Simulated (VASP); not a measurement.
# Cd9O8 in VASP: single point with LDA

Aim: the single point of Cd9O8 with LDA.

Everything below comes from runs of VASP 6.6.1. Logs are shortened: lines on timing, memory, paths and dates and some standing lists are left out, and cuts for length are marked.

## 1. The cell of the first run

The cell holds a slab with vacuum, 17 atoms: a = 6.689 Å, b = 6.689 Å, c = 15.096 Å, α = 90.00°, β = 90.00°, γ = 60.00°.

## 2. Single point, LDA

Input file INCAR:

```
PREC = Accurate
ENCUT = 520
EDIFF = 1E-6
ISMEAR = -1
SIGMA = 0.05
LREAL = Auto
LASPH = T
NELM = 120
ALGO = Normal
ISIF = 2
LWAVE = F
LCHARG = F
NBANDS = 128
GGA_COMPAT = F
NELMDL = -8
```

Input file KPOINTS:

```
regular mesh
0
Gamma
  2 2 1
```

Input file POSCAR:

```
Cd9O8
1.0
    6.6892300000      0.0000000000      0.0000000000
    3.3446150000      5.7930430000      0.0000000000
    0.0000000000      0.0000000000     15.0963000000
Cd O
9 8
Direct
    0.0000000000      0.0000000000      0.0662413969
    0.0000007345      0.4999962887      0.0662413969
    0.4999977576      0.0000000000      0.0662413969
    0.4999984921      0.4999962887      0.0662413969
    0.6261282702      0.7332933659      0.3351019786
    0.6144361588      0.2513877422      0.2573345787
    0.1939639928      0.7208991889      0.2897928632
    0.0908883537      0.3310177397      0.2435033750
    0.2664906526      0.3551328723      0.4232957745
    0.3364381322      0.8483451616      0.1256400575
    0.3677833291      0.3672508559      0.1654445129
    0.8528088524      0.8376944552      0.1249378987
    0.8455022418      0.3351779022      0.0980041467
   -0.0258731040      0.6146510564      0.3606247889
   -0.0189503935      0.1080433893      0.2848578791
    0.4624022532      0.5301013647      0.3810668839
    0.4752506915      1.0880292102      0.3404741559
```

Potentials or basis: VASP PAW LDA potentials, release 64 (Cd_sv_GW, O).

On the command line:

```
$ cat potpaw_LDA.64/Cd_sv_GW/POTCAR potpaw_LDA.64/O/POTCAR > POTCAR
$ mpirun -np 1 vasp_std > vasp.out
```

OUTCAR:

```text
PREC = Accurate
   ENCUT = 520
   EDIFF = 1E-6
   ISMEAR = -1
   LREAL = Auto
   LASPH = T
   NELM = 120
   ISIF = 2
   NELMDL = -8

 ion  position               nearest neighbor table
   1  0.000  0.000  0.066-  12 2.00  13 2.00  10 2.15
   2  0.000  0.500  0.066-  13 1.91  12 2.15
   3  0.500  0.000  0.066-  10 2.03  12 2.23
   4  0.500  0.500  0.066-  13 2.06  11 2.14  10 2.21
   5  0.626  0.733  0.335-  17 2.06  14 2.09  16 2.24
   6  0.614  0.251  0.257-  11 1.99  17 2.16  15 2.18
   7  0.194  0.721  0.290-  16 2.11  14 2.20  15 2.25
   8  0.091  0.331  0.244-  15 2.06  11 2.31
   9  0.266  0.355  0.423-  17 2.05  14 2.08  16 2.24
  10  0.336  0.848  0.126-   3 2.03   1 2.15   4 2.21
  11  0.368  0.367  0.165-   6 1.99   4 2.14   8 2.31
  12  0.853  0.838  0.125-   1 2.00   2 2.15   3 2.23
  13  0.846  0.335  0.098-   2 1.91   1 2.00   4 2.06
  14  0.974  0.615  0.361-   9 2.08   5 2.09   7 2.20
  15  0.981  0.108  0.285-   8 2.06   6 2.18   7 2.25
  16  0.462  0.530  0.381-   7 2.11   5 2.24   9 2.24
  17  0.475  0.088  0.340-   9 2.05   5 2.06   6 2.16

  LATTYP: Found a hexagonal cell.
 ALAT       =     6.6892299032
 C/A-ratio  =     2.2568068699

  Lattice vectors:

 A1 = (  -3.3446150000,  -5.7930430000,   0.0000000000)
 A2 = (   6.6892300000,   0.0000000000,   0.0000000000)
 A3 = (   0.0000000000,   0.0000000000,  15.0963000000)

Analysis of symmetry for initial positions (statically):
=====================================================================
 Subroutine PRICEL returns:
 Original cell was already a primitive cell.

 Routine SETGRP: Setting up the symmetry group for a
 hexagonal supercell.

 Subroutine GETGRP returns: Found  1 space group operations
 (whereof  1 operations were pure point group operations)
 out of a pool of 24 trial point group operations.

The static configuration has the point symmetry C_1 .

Analysis of symmetry for dynamics (positions and initial velocities):
=====================================================================
 Subroutine PRICEL returns:
 Original cell was already a primitive cell.

 Routine SETGRP: Setting up the symmetry group for a
 hexagonal supercell.

 Subroutine GETGRP returns: Found  1 space group operations
 (whereof  1 operations were pure point group operations)
 out of a pool of 24 trial point group operations.

The dynamic configuration has the point symmetry C_1 .

 Subroutine INISYM returns: Found  1 space group operations
 (whereof  1 operations are pure point group operations),
 and found     1 'primitive' translations

----------------------------------------------------------------------------------------

                                     Primitive cell

  volume of cell :     584.9967

  direct lattice vectors                    reciprocal lattice vectors
     6.689230000  0.000000000  0.000000000     0.149494037 -0.086310424  0.000000000
     3.344615000  5.793043000  0.000000000     0.000000000  0.172620849  0.000000000
     0.000000000  0.000000000 15.096300000     0.000000000  0.000000000  0.066241397

  length of vectors
     6.689230000  6.689229903 15.096300000     0.172620846  0.172620849  0.066241397

  position of ions in fractional coordinates (direct lattice)
     0.000000000  0.000000000  0.066241397
     0.000000734  0.499996289  0.066241397
     0.499997758  0.000000000  0.066241397
     0.499998492  0.499996289  0.066241397
     0.626128270  0.733293366  0.335101979
     0.614436159  0.251387742  0.257334579
[... 9 lines left out ...]
     0.462402253  0.530101365  0.381066884
     0.475250692  0.088029210  0.340474156

  ion indices of the primitive-cell ions
   primitive index   ion index
                 1           1
                 2           2
                 3           3
                 4           4
                 5           5
                 6           6
[... 9 lines left out ...]
                16          16
                17          17

----------------------------------------------------------------------------------------

 KPOINTS: regular mesh

Automatic generation of k-mesh.
 Grid dimensions read from file:
 generate k-points for:    2    2    1

 Generating k-lattice:

  Cartesian coordinates                     Fractional coordinates (reciprocal lattice)
     0.074747019 -0.043155212  0.000000000     0.500000000  0.000000000  0.000000000
     0.000000000  0.086310424  0.000000000     0.000000000  0.500000000  0.000000000
     0.000000000  0.000000000  0.066241397     0.000000000  0.000000000  1.000000000

  Length of vectors
     0.086310423  0.086310424  0.066241397

  Shift w.r.t. Gamma in fractional coordinates (k-lattice)
     0.000000000  0.000000000  0.000000000

 Subroutine IBZKPT returns following result:
 ===========================================

 Found      4 irreducible k-points:

 Following reciprocal coordinates:
            Coordinates               Weight
  0.000000  0.000000  0.000000      1.000000
  0.500000  0.000000  0.000000      1.000000
  0.500000  0.500000  0.000000      1.000000
  0.000000  0.500000  0.000000      1.000000
   k-points           NKPTS =      4   k-points in BZ     NKDIM =      4   number of bands    NBANDS=    128
   number of dos      NEDOS =    301   number of ions     NIONS =     17
   total plane-waves  NPLWV = 280000
   dimension x,y,z NGX =    50 NGY =   50 NGZ =  112
   dimension x,y,z NGXF=   100 NGYF=  100 NGZF=  224
   ions per type =               9   8
   NGX,Y,Z   is equivalent  to a cutoff of  12.43, 12.43, 12.33 a.u.
   NGXF,Y,Z  is equivalent  to a cutoff of  24.85, 24.85, 24.67 a.u.
 SYSTEM =  unknown system
   PREC   = accura    normal or accurate (medium, high low for compatibility)
   ISTART =      0    job   : 0-new  1-cont  2-samecut
   ICHARG =      2    charge: 1-file 2-atom 10-const
   ISPIN  =      1    spin polarized calculation?
   LNONCOLLINEAR =      F non collinear calculations
   LSORBIT =      F    spin-orbit coupling
   LASPH  =      T    aspherical Exc in radial PAW
   ENCUT  =  520.0 eV  38.22 Ry    6.18 a.u.  12.44 12.44 28.07*2*pi/ulx,y,z
   NELM   =    120;   NELMIN=  2; NELMDL= -8     # of ELM steps
   EDIFF  = 0.1E-05   stopping-criterion for ELM
   LREAL  =      T    real-space projection
   EDIFFG = 0.1E-04   stopping-criterion for IOM
   NSW    =      0    number of steps for IOM
   IBRION =     -1    ionic relax: 0-MD 1-quasi-New 2-CG
   NFREE  =      0    steps in history (QN), initial steepest desc. (CG)
   ISIF   =      2    stress and relaxation
   ISYM   =      2    0-nonsym 1-usesym 2-fastsym
   POTIM  = 0.5000    time-step for ionic-motion
   TEBEG  =    0.0;   TEEND  =   0.0 temperature during run
   PSTRESS=    0.0 pullay stress
   NELECT =     228.0000    total number of electrons
   NUPDOWN=      -1.0000    fix difference up-down
   EMIN   =  10.00;   EMAX   =-10.00  energy-range for DOS
   EFERMI =   0.00;   METHOD = LEGACY
   ISMEAR =    -1;   SIGMA  =   0.05  broadening in eV -4-tet -1-fermi 0-gaus
   EFERMI_NEDOS =   21; number of points for ismear=-14 and -15
   IALGO  =     38    algorithm
   IMIX   =      4    mixing-type and parameters
     AMIX     =   0.40;   BMIX     =  1.00
     AMIX_MAG =   1.60;   BMIX_MAG =  1.00
  volume/ion in A,a.u.               =      34.41       232.22
  Fermi-wavevector in a.u.,A,eV,Ry     =   1.195828  2.259787 19.456387  1.430004
  Thomas-Fermi vector in A             =   2.331783
   LORBIT       =      0    0 simple, 1 ext, 2 COOP (PROOUT), +10 PAW based schemes
   GGA     = CA    functional components
   LHFCALC =     F    Hartree Fock is set to
   AEXX    =    0.0000 exact exchange contribution
   IVDW    =     0    specifies the selected vdW correction
   LEPSILON=     F    determine dielectric tensor
   LRPA    =     F    only Hartree local field effects (RPA)
 non-spin polarized calculation
  energy-cutoff  :      520.00
  volume of cell :      585.00
 maximum number of plane-waves:     15813
 NGX is ok and might be reduce to    50

 number of electron     228.0000044 magnetization

 Free energy of the ion-electron system (eV)
  ---------------------------------------------------
  ext. energy  EPLUGINS =         0.00000000
  ---------------------------------------------------
  free energy    TOTEN  =       -66.76425691 eV

  energy without entropy =      -66.75601686  energy(sigma->0) =      -66.76013688

 E-fermi :  -0.4408     XC(G=0):  -6.1477

 val. band max:       -0.6657221739   @ k =   0.0000   0.5000   0.0000
 cond. band min:      -0.2290390045   @ k =   0.0000   0.5000   0.0000
 fundamental gap:      0.4366831695
 Fermi energy:        -0.4407656632

 k-point     1 :       0.0000    0.0000    0.0000
  band No.  band energies     occupation
      1    -101.9856      2.00000
      2    -101.7202      2.00000
      3    -101.7041      2.00000
      4    -101.6375      2.00000
      5    -101.6052      2.00000
      6    -101.5046      2.00000
[... 118 lines left out ...]
    125       3.6530      0.00000
    126       3.9297      0.00000

 k-point     2 :       0.5000    0.0000    0.0000
  band No.  band energies     occupation
      1    -101.9855      2.00000
      2    -101.7202      2.00000
      3    -101.7040      2.00000
      4    -101.6375      2.00000
      5    -101.6052      2.00000
      6    -101.5046      2.00000
[... 118 lines left out ...]
    125       4.2656      0.00000
    126       4.6276      0.00000

 k-point     3 :       0.5000    0.5000    0.0000
  band No.  band energies     occupation
      1    -101.9855      2.00000
      2    -101.7202      2.00000
      3    -101.7040      2.00000
      4    -101.6375      2.00000
      5    -101.6052      2.00000
      6    -101.5046      2.00000
[... 118 lines left out ...]
    125       4.1856      0.00000
    126       4.4155      0.00000

 k-point     4 :       0.0000    0.5000    0.0000
  band No.  band energies     occupation
      1    -101.9855      2.00000
      2    -101.7202      2.00000
      3    -101.7040      2.00000
      4    -101.6375      2.00000
      5    -101.6052      2.00000
      6    -101.5046      2.00000
[... 118 lines left out ...]
    125       4.1930      0.00000
    126       4.4290      0.00000
 [bands above 126 left out]

------------------------ aborting loop because EDIFF is reached ----------------------------------------

  FORCE on cell =-STRESS in cart. coord.  units (eV):
  Direction    XX          YY          ZZ          XY          YZ          ZX
  --------------------------------------------------------------------------------------
  -------------------------------------------------------------------------------------
  Total        0.9914482     -3.3693853     -6.0172392      2.4815370     -4.1377054     -0.8668945
  in kB        2.7153588     -9.2280059    -16.4798958      6.7963844    -11.3322657     -2.3742336
  external PRESSURE =      -7.6641810 kB  Pullay stress =       0.0000000 kB

 VOLUME and BASIS-vectors are now :
 -----------------------------------------------------------------------------
  energy-cutoff  :      520.00
  volume of cell :      585.00
      direct lattice vectors                 reciprocal lattice vectors
     6.689230000  0.000000000  0.000000000     0.149494037 -0.086310424  0.000000000
     3.344615000  5.793043000  0.000000000     0.000000000  0.172620849  0.000000000
     0.000000000  0.000000000 15.096300000     0.000000000  0.000000000  0.066241397

 POSITION                                       TOTAL-FORCE (eV/Angst)
 -----------------------------------------------------------------------------------
      0.00000      0.00000      1.00000         0.893105     -0.965997      0.199942
      1.67230      2.89650      1.00000         3.484539      1.580454     -0.670268
      3.34460      0.00000      1.00000         1.055982      1.161987      0.562386
      5.01690      2.89650      1.00000        -1.266414      0.735513     -0.136749
      6.64090      4.24800      5.05880        -0.723561     -0.261445      0.824458
      4.95090      1.45630      3.88480         2.515202     -1.292442      1.747503
[... 9 lines left out ...]
      4.86610      3.07090      5.75270         0.634858      0.100818     -0.717061
      3.47348      0.50996      5.13990        -0.606776     -0.165742     -0.221765
 -----------------------------------------------------------------------------------
    total drift:                                0.001802     -0.003114     -0.003948

  FREE ENERGIE OF THE ION-ELECTRON SYSTEM (eV)
  ---------------------------------------------------
  free  energy   TOTEN  =       -66.7642569088 eV

  energy  without entropy=      -66.7560168563  energy(sigma->0) =      -66.76013688
```

Wall time 29 min (1 thread of AMD EPYC 7R43 (Zen 3), shared host); peak memory 0.48 GiB.

Results:

```
Free energy            : -66.7643 eV
Largest force          : 3.884 eV/Å
Band gap on the k mesh : 0.44 eV
```

Forces on the atoms (eV/Å):
```
Cd   0.893 -0.966  0.200
Cd   3.485  1.580 -0.670
Cd   1.056  1.162  0.562
Cd  -1.266  0.736 -0.137
Cd  -0.724 -0.261  0.824
Cd   2.515 -1.292  1.748
Cd  -0.301  2.226 -0.704
Cd   0.266 -0.904  0.320
Cd   0.557 -0.001  0.046
O   -0.379 -0.788 -0.240
O   -2.301  0.371 -0.534
O   -1.631 -0.777 -0.132
O   -1.487 -0.182  0.715
O   -0.086 -0.482 -0.737
O   -0.626 -0.356 -0.323
O    0.635  0.101 -0.717
O   -0.607 -0.166 -0.222
```

Levels at points of the mesh, in eV from the valence-band top:
```
           k point  band 110  band 111  band 112  band 113  band 114  band 115  band 116  band 117  band 118  band 119
(0.00, 0.00, 0.00)     -1.18     -1.12     -0.89     -0.72     -0.65      0.44      1.88      2.19      2.25      2.54
(0.50, 0.00, 0.00)     -1.35     -1.18     -0.91     -0.74      0.00      0.55      1.32      1.86      2.06      2.26
(0.50, 0.50, 0.00)     -1.45     -1.14     -1.02     -0.82     -0.02      0.57      1.28      1.88      2.04      2.24
(0.00, 0.50, 0.00)     -1.25     -1.07     -0.90     -0.75      0.00      0.44      1.26      1.99      2.25      2.26
```

Caveat: the k points lie up to 0.54 Å⁻¹ apart; there is no dipole correction, which matters where the two faces differ.
